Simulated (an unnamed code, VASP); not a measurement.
## ScIr3: VASP beside the unnamed code

```
CELL_PARAMETERS angstrom
3.87115 0.00000 0.00000
0.00000 3.87115 0.00000
0.00000 0.00000 3.87115
ATOMIC_POSITIONS crystal
Sc 0.00000 0.00000 0.00000
Ir 0.00000 0.50000 0.50000
Ir 0.50000 0.50000 0.00000
Ir 0.50000 0.00000 0.50000
```

Alike in both runs: functional LDA; k mesh 15 × 15 × 15; occupations fermi-dirac, width 0.1 eV; no spin polarisation.

The unnamed code relaxed the structure, and its values are those at the end. VASP's run is a single point on that final structure, the one shown.

```csv
,VASP,unnamed code
version,VASP 6.6.1,unnamed code
potentials or method,"VASP PAW LDA potentials, release 64 (Sc_sv, Ir)","PAW with the unnamed code's default frozen-core files, scalar-relativistic"
plane-wave cutoff (eV),500,420
valence electrons in the cell,38,62
```

The unnamed code gave:

| Property | Result |
| --- | --- |
| pressure (GPa) | 0.0 |

Question: What did VASP give for the same quantities?

Answer: Pressure (GPa): 1.8.

LDA's correlation is that of Perdew and Zunger in VASP and of Perdew and Wang (1992) in the unnamed code. VASP's potentials hold 38 valence electrons a cell and the unnamed code's 62, so a difference there can come from the potentials and not from the codes.

Spin-orbit coupling is off throughout.

Cost of the runs:

- unnamed code: 46 s of wall time on 2 threads of an AMD EPYC (Zen 3), started by `dft run input.yaml --threads 2 --pin off --max-ram 6144MiB --backend cpu --events-out ev --progress --plain --runs-dir out`.

Each time is that of a single run on a shared host, so it is rough. The unnamed code's time covers its whole relaxation, of 5 steps. The unnamed code was a development build. These times show the scale of the cost.
